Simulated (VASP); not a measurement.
# MgAl12 in VASP: single point with PBE

Aim: the single point of MgAl12 with PBE.

Everything below comes from runs of VASP 6.6.1. Logs are shortened: lines on timing, memory, paths and dates and some standing lists are left out, and cuts for length are marked.

**1. The cell of the first run**

The cell holds a slab with vacuum, 13 atoms: a = 5.714 Å, b = 5.714 Å, c = 19.675 Å, α = 90.00°, β = 90.00°, γ = 90.00°.

**2. Single point, PBE**

INCAR

```
PREC = Accurate
ENCUT = 520
EDIFF = 1E-6
ISMEAR = 0
SIGMA = 0.1
LREAL = F
LASPH = T
NELM = 100
ALGO = Normal
ISIF = 2
LWAVE = F
LCHARG = F
LDIPOL = T
IDIPOL = 3
DIPOL = 0.5 0.5 0.326
GGA = PE
NBANDS = 31
```

KPOINTS

```
regular mesh
0
Gamma
  5 5 1
```

POSCAR

```
MgAl12
1.0
    5.7143028096      0.0000000000      0.0000000000
    0.0000000000      5.7143028096      0.0000000000
    0.0000000000      0.0000000000     19.6750228448
Al Mg
12 1
Direct
    0.2500000000      0.2500000000      0.2033034488
    0.2500000000      0.7500000000      0.2033034488
    0.7500000000      0.2500000000      0.2033034488
    0.7500000000      0.7500000000      0.2033034488
    0.0000000000      0.0000000000      0.3092772439
    0.0000000000      0.5000000000      0.3092772439
    0.5000000000      0.0000000000      0.3092772439
    0.5000000000      0.5000000000      0.3092772439
    0.2500000000      0.2401382058      0.4106820457
    0.2500000000      0.7598617942      0.4106820457
    0.7500000000      0.2508807523      0.4190625672
    0.7500000000      0.7491192477      0.4190625672
    0.2500000000      0.5000000000      0.5310745802
```

Potentials or basis: VASP PAW PBE potentials, release 64 (Al, Mg).

Run with:

```sh
> cat potpaw_PBE.64/Al/POTCAR potpaw_PBE.64/Mg/POTCAR > POTCAR
> mpirun -np 1 vasp_std > vasp.out
```

OUTCAR:

```text
PREC = Accurate
   ENCUT = 520
   EDIFF = 1E-6
   ISMEAR = 0
   LREAL = F
   LASPH = T
   NELM = 100
   ISIF = 2
   GGA = PE

 ion  position               nearest neighbor table
   1  0.250  0.250  0.203-   2 2.86   3 2.86   2 2.86   3 2.86   7 2.90   8 2.90   5 2.90   6 2.90

   2  0.250  0.750  0.203-   1 2.86   4 2.86   1 2.86   4 2.86   7 2.90   8 2.90   5 2.90   6 2.90

   3  0.750  0.250  0.203-   1 2.86   4 2.86   4 2.86   1 2.86   7 2.90   8 2.90   5 2.90   6 2.90

   4  0.750  0.750  0.203-   2 2.86   3 2.86   3 2.86   2 2.86   7 2.90   8 2.90   5 2.90   6 2.90

   5  0.000  0.000  0.309-   9 2.81  10 2.81   6 2.86   7 2.86   6 2.86   7 2.86   3 2.90   4 2.90
                             1 2.90   2 2.90  11 2.96  12 2.96
   6  0.000  0.500  0.309-   5 2.86   8 2.86   5 2.86   8 2.86   9 2.87  10 2.87   3 2.90   4 2.90
                             1 2.90   2 2.90  11 2.96  12 2.96
   7  0.500  0.000  0.309-   9 2.81  10 2.81   5 2.86   8 2.86   8 2.86   5 2.86   3 2.90   4 2.90
                             1 2.90   2 2.90  11 2.96  12 2.96
   8  0.500  0.500  0.309-   6 2.86   7 2.86   7 2.86   6 2.86   9 2.87  10 2.87   3 2.90   4 2.90
                             1 2.90   2 2.90  11 2.96  12 2.96
   9  0.250  0.240  0.411-  10 2.74  13 2.80   5 2.81   7 2.81  11 2.86  11 2.86   6 2.87   8 2.87
                            10 2.97
  10  0.250  0.760  0.411-   9 2.74  13 2.80   5 2.81   7 2.81  12 2.86  12 2.86   6 2.87   8 2.87
                             9 2.97
  11  0.750  0.251  0.419-  12 2.85   9 2.86   9 2.86  12 2.87   6 2.96   8 2.96   7 2.96   5 2.96

  12  0.750  0.749  0.419-  11 2.85  10 2.86  10 2.86  11 2.87   8 2.96   6 2.96   5 2.96   7 2.96

  13  0.250  0.500  0.531-   9 2.80  10 2.80

  LATTYP: Found a simple tetragonal cell.
 ALAT       =     5.7143028096
 C/A-ratio  =     3.4431186971

  Lattice vectors:

 A1 = (   5.7143028096,   0.0000000000,   0.0000000000)
 A2 = (   0.0000000000,   5.7143028096,   0.0000000000)
 A3 = (   0.0000000000,   0.0000000000,  19.6750228448)

Analysis of symmetry for initial positions (statically):
=====================================================================
 Subroutine PRICEL returns:
 Original cell was already a primitive cell.

 Routine SETGRP: Setting up the symmetry group for a
 simple tetragonal supercell.

 Subroutine GETGRP returns: Found  4 space group operations
 (whereof  2 operations were pure point group operations)
 out of a pool of 16 trial point group operations.

The static configuration has the point symmetry C_1h.
 The point group associated with its full space group is C_2v.

Analysis of symmetry for dynamics (positions and initial velocities):
=====================================================================
 Subroutine PRICEL returns:
 Original cell was already a primitive cell.

 Routine SETGRP: Setting up the symmetry group for a
 simple tetragonal supercell.

 Subroutine GETGRP returns: Found  4 space group operations
 (whereof  2 operations were pure point group operations)
 out of a pool of 16 trial point group operations.

The dynamic configuration has the point symmetry C_1h.
 The point group associated with its full space group is C_2v.

 Subroutine INISYM returns: Found  4 space group operations
 (whereof  2 operations are pure point group operations),
 and found     1 'primitive' translations

----------------------------------------------------------------------------------------

                                     Primitive cell

  volume of cell :     642.4536

  direct lattice vectors                    reciprocal lattice vectors
     5.714302810  0.000000000  0.000000000     0.174999476  0.000000000  0.000000000
     0.000000000  5.714302810  0.000000000     0.000000000  0.174999476  0.000000000
     0.000000000  0.000000000 19.675022845     0.000000000  0.000000000  0.050825862

  length of vectors
     5.714302810  5.714302810 19.675022845     0.174999476  0.174999476  0.050825862

  position of ions in fractional coordinates (direct lattice)
     0.250000000  0.250000000  0.203303449
     0.250000000  0.750000000  0.203303449
     0.750000000  0.250000000  0.203303449
     0.750000000  0.750000000  0.203303449
     0.000000000  0.000000000  0.309277244
     0.000000000  0.500000000  0.309277244
     0.500000000  0.000000000  0.309277244
     0.500000000  0.500000000  0.309277244
     0.250000000  0.240138206  0.410682046
     0.250000000  0.759861794  0.410682046
     0.750000000  0.250880752  0.419062567
     0.750000000  0.749119248  0.419062567
     0.250000000  0.500000000  0.531074580

  ion indices of the primitive-cell ions
   primitive index   ion index
                 1           1
                 2           2
                 3           3
                 4           4
                 5           5
                 6           6
                 7           7
                 8           8
                 9           9
                10          10
                11          11
                12          12
                13          13

----------------------------------------------------------------------------------------

 KPOINTS: regular mesh

Automatic generation of k-mesh.
 Grid dimensions read from file:
 generate k-points for:    5    5    1

 Generating k-lattice:

  Cartesian coordinates                     Fractional coordinates (reciprocal lattice)
     0.034999895  0.000000000  0.000000000     0.200000000  0.000000000  0.000000000
     0.000000000  0.034999895  0.000000000     0.000000000  0.200000000  0.000000000
     0.000000000  0.000000000  0.050825862     0.000000000  0.000000000  1.000000000

  Length of vectors
     0.034999895  0.034999895  0.050825862

  Shift w.r.t. Gamma in fractional coordinates (k-lattice)
     0.000000000  0.000000000  0.000000000

 Subroutine IBZKPT returns following result:
 ===========================================

 Found      9 irreducible k-points:

 Following reciprocal coordinates:
            Coordinates               Weight
  0.000000  0.000000  0.000000      1.000000
  0.200000  0.000000  0.000000      2.000000
  0.000000  0.200000  0.000000      2.000000
  0.400000  0.000000  0.000000      2.000000
  0.000000  0.400000  0.000000      2.000000
  0.200000  0.200000  0.000000      4.000000
  0.400000  0.200000  0.000000      4.000000
 -0.200000  0.400000  0.000000      4.000000
  0.400000  0.400000  0.000000      4.000000
   k-points           NKPTS =      9   k-points in BZ     NKDIM =      9   number of bands    NBANDS=     31
   number of dos      NEDOS =    301   number of ions     NIONS =     13
   total plane-waves  NPLWV = 264600
   dimension x,y,z NGX =    42 NGY =   42 NGZ =  150
   dimension x,y,z NGXF=    84 NGYF=   84 NGZF=  300
   ions per type =              12   1
   NGX,Y,Z   is equivalent  to a cutoff of  12.22, 12.22, 12.67 a.u.
   NGXF,Y,Z  is equivalent  to a cutoff of  24.44, 24.44, 25.35 a.u.
 SYSTEM =  unknown system
   PREC   = accura    normal or accurate (medium, high low for compatibility)
   ISTART =      0    job   : 0-new  1-cont  2-samecut
   ICHARG =      2    charge: 1-file 2-atom 10-const
   ISPIN  =      1    spin polarized calculation?
   LNONCOLLINEAR =      F non collinear calculations
   LSORBIT =      F    spin-orbit coupling
   LASPH  =      T    aspherical Exc in radial PAW
   ENCUT  =  520.0 eV  38.22 Ry    6.18 a.u.  10.62 10.62 36.58*2*pi/ulx,y,z
   NELM   =    100;   NELMIN=  2; NELMDL= -5     # of ELM steps
   EDIFF  = 0.1E-05   stopping-criterion for ELM
   LREAL  =      F    real-space projection
   EDIFFG = 0.1E-04   stopping-criterion for IOM
   NSW    =      0    number of steps for IOM
   IBRION =     -1    ionic relax: 0-MD 1-quasi-New 2-CG
   NFREE  =      0    steps in history (QN), initial steepest desc. (CG)
   ISIF   =      2    stress and relaxation
   ISYM   =      2    0-nonsym 1-usesym 2-fastsym
   POTIM  = 0.5000    time-step for ionic-motion
   TEBEG  =    0.0;   TEEND  =   0.0 temperature during run
   PSTRESS=    0.0 pullay stress
   NELECT =      38.0000    total number of electrons
   NUPDOWN=      -1.0000    fix difference up-down
   EMIN   =  10.00;   EMAX   =-10.00  energy-range for DOS
   EFERMI =   0.00;   METHOD = LEGACY
   ISMEAR =     0;   SIGMA  =   0.10  broadening in eV -4-tet -1-fermi 0-gaus
   EFERMI_NEDOS =   21; number of points for ismear=-14 and -15
   IALGO  =     38    algorithm
   IMIX   =      4    mixing-type and parameters
     AMIX     =   0.40;   BMIX     =  1.00
     AMIX_MAG =   1.60;   BMIX_MAG =  1.00
  volume/ion in A,a.u.               =      49.42       333.50
  Fermi-wavevector in a.u.,A,eV,Ry     =   0.637855  1.205372  5.535657  0.406859
  Thomas-Fermi vector in A             =   1.703001
   LORBIT       =      0    0 simple, 1 ext, 2 COOP (PROOUT), +10 PAW based schemes
   GGA     = PE    functional components
   LHFCALC =     F    Hartree Fock is set to
   AEXX    =    0.0000 exact exchange contribution
   IVDW    =     0    specifies the selected vdW correction
   LEPSILON=     F    determine dielectric tensor
   LRPA    =     F    only Hartree local field effects (RPA)
 non-spin polarized calculation
 Gauss-broadening in eV      SIGMA  =   0.10
  energy-cutoff  :      520.00
  volume of cell :      642.45
 maximum number of plane-waves:     17320
   NGX = 21   NGY = 21   NGZ = 73

 dipolmoment           0.000000      0.000000      0.054760 electrons x Angstroem

 number of electron      37.9999999 magnetization

 dipolmoment           0.000000      0.000000     -0.162128 electrons x Angstroem

 Free energy of the ion-electron system (eV)
  ---------------------------------------------------
  ext. energy  EPLUGINS =         0.00000000
  ---------------------------------------------------
  free energy    TOTEN  =       -42.09496153 eV

  energy without entropy =      -42.08547935  energy(sigma->0) =      -42.09022044

 E-fermi :   0.1221     XC(G=0):  -4.6585

 val. band max:        0.0764195291   @ k =   0.2000   0.0000   0.0000
 cond. band min:       0.1820422126   @ k =   0.4000   0.0000   0.0000
 fundamental gap:      0.1056226835
 Fermi energy:         0.1221364006

 k-point     1 :       0.0000    0.0000    0.0000
  band No.  band energies     occupation
      1     -10.1576      2.00000
      2      -8.0945      2.00000
      3      -5.7811      2.00000
      4      -5.7641      2.00000
      5      -5.6471      2.00000
      6      -5.6423      2.00000
[... 23 lines left out ...]
     30       2.6527      0.00000
     31       2.8564      0.00000

 k-point     2 :       0.2000    0.0000    0.0000
  band No.  band energies     occupation
      1      -9.9780      2.00000
      2      -7.9202      2.00000
      3      -7.2846      2.00000
      4      -5.5908      2.00000
      5      -5.4895      2.00000
      6      -5.2643      2.00000
[... 23 lines left out ...]
     30       2.6931      0.00000
     31       2.8433      0.00000

 k-point     3 :       0.0000    0.2000    0.0000
  band No.  band energies     occupation
      1      -9.9772      2.00000
      2      -7.9163      2.00000
      3      -7.2970      2.00000
      4      -5.5936      2.00000
      5      -5.4672      2.00000
      6      -5.2799      2.00000
[... 193 lines left out ...]
     30       3.0616      0.00000
     31       3.3896      0.00000

 k-point     9 :       0.4000    0.4000    0.0000
  band No.  band energies     occupation
      1      -8.7279      2.00000
      2      -7.8500      2.00000
      3      -7.8050      2.00000
      4      -6.9338      2.00000
      5      -6.6705      2.00000
      6      -5.7913      2.00000
[... 23 lines left out ...]
     30       2.8712      0.00000
     31       2.9323      0.00000

------------------------ aborting loop because EDIFF is reached ----------------------------------------

 vacuum level on the upper side and lower side of the slab       (xc-potential included)        -0.822         0.167

  FORCE on cell =-STRESS in cart. coord.  units (eV):
  Direction    XX          YY          ZZ          XY          YZ          ZX
  --------------------------------------------------------------------------------------
  -------------------------------------------------------------------------------------
  Total       -7.9513009     -6.8187452      0.1124921      0.0000000      0.0000000      0.0000000
  in kB      -19.8292836    -17.0048692      0.2805375      0.0000000      0.0000000      0.0000000
  external PRESSURE =     -12.1845384 kB  Pullay stress =       0.0000000 kB

 VOLUME and BASIS-vectors are now :
 -----------------------------------------------------------------------------
  energy-cutoff  :      520.00
  volume of cell :      642.45
      direct lattice vectors                 reciprocal lattice vectors
     5.714302810  0.000000000  0.000000000     0.174999476  0.000000000  0.000000000
     0.000000000  5.714302810  0.000000000     0.000000000  0.174999476  0.000000000
     0.000000000  0.000000000 19.675022845     0.000000000  0.000000000  0.050825862

 POSITION                                       TOTAL-FORCE (eV/Angst)
 -----------------------------------------------------------------------------------
      1.42858      1.42858      4.00000        -0.000000     -0.039311      0.046278
      1.42858      4.28573      4.00000        -0.000000      0.039311      0.046278
      4.28573      1.42858      4.00000        -0.000000     -0.059594     -0.084254
      4.28573      4.28573      4.00000        -0.000000      0.059594     -0.084254
      0.00000      0.00000      6.08504        -0.213527      0.000000     -0.074299
      0.00000      2.85715      6.08504        -0.138021      0.000000      0.118032
      2.85715      0.00000      6.08504         0.213527      0.000000     -0.074299
      2.85715      2.85715      6.08504         0.138021      0.000000      0.118032
      1.42858      1.37222      8.08018         0.000000      0.004251     -0.001899
      1.42858      4.34208      8.08018         0.000000     -0.004251     -0.001899
      4.28573      1.43361      8.24507        -0.000000     -0.003005     -0.001157
      4.28573      4.28069      8.24507        -0.000000      0.003005     -0.001157
      1.42858      2.85715     10.44890        -0.000000      0.000000     -0.005404
 -----------------------------------------------------------------------------------
    total drift:                               -0.000000     -0.000000      0.000020

  FREE ENERGIE OF THE ION-ELECTRON SYSTEM (eV)
  ---------------------------------------------------
  free  energy   TOTEN  =       -42.0949615265 eV

  energy  without entropy=      -42.0854793501  energy(sigma->0) =      -42.09022044

 vacuum level on the upper side and lower side of the slab         3.125         4.129
```

Wall time 11 min (1 thread of Intel Xeon 8259CL, shared host); peak memory 0.61 GiB.

Results:

* Free energy: -42.0950 eV
* Largest force: 0.226 eV/Å
* Band gap on the k mesh: zero (bands 19 and 20 overlap by 0.88 eV)

Forces in eV/Å, atoms in the order of the input:
```
Al   0.000 -0.039  0.046
Al   0.000  0.039  0.046
Al   0.000 -0.060 -0.084
Al   0.000  0.060 -0.084
Al  -0.214  0.000 -0.074
Al  -0.138  0.000  0.118
Al   0.214  0.000 -0.074
Al   0.138  0.000  0.118
Al   0.000  0.004 -0.002
Al   0.000 -0.004 -0.002
Al   0.000 -0.003 -0.001
Al   0.000  0.003 -0.001
Mg   0.000  0.000 -0.005
```

Levels at points of the mesh, in eV from the Fermi level:
```csv
k point,band 16,band 17,band 18,band 19,band 20,band 21,band 22,band 23
"(0.00, 0.00, 0.00)",-1.22,-0.90,-0.55,-0.53,-0.38,-0.21,-0.16,-0.15
```

The gap in the log of VASP goes by the Fermi energy; the results here count the filled bands.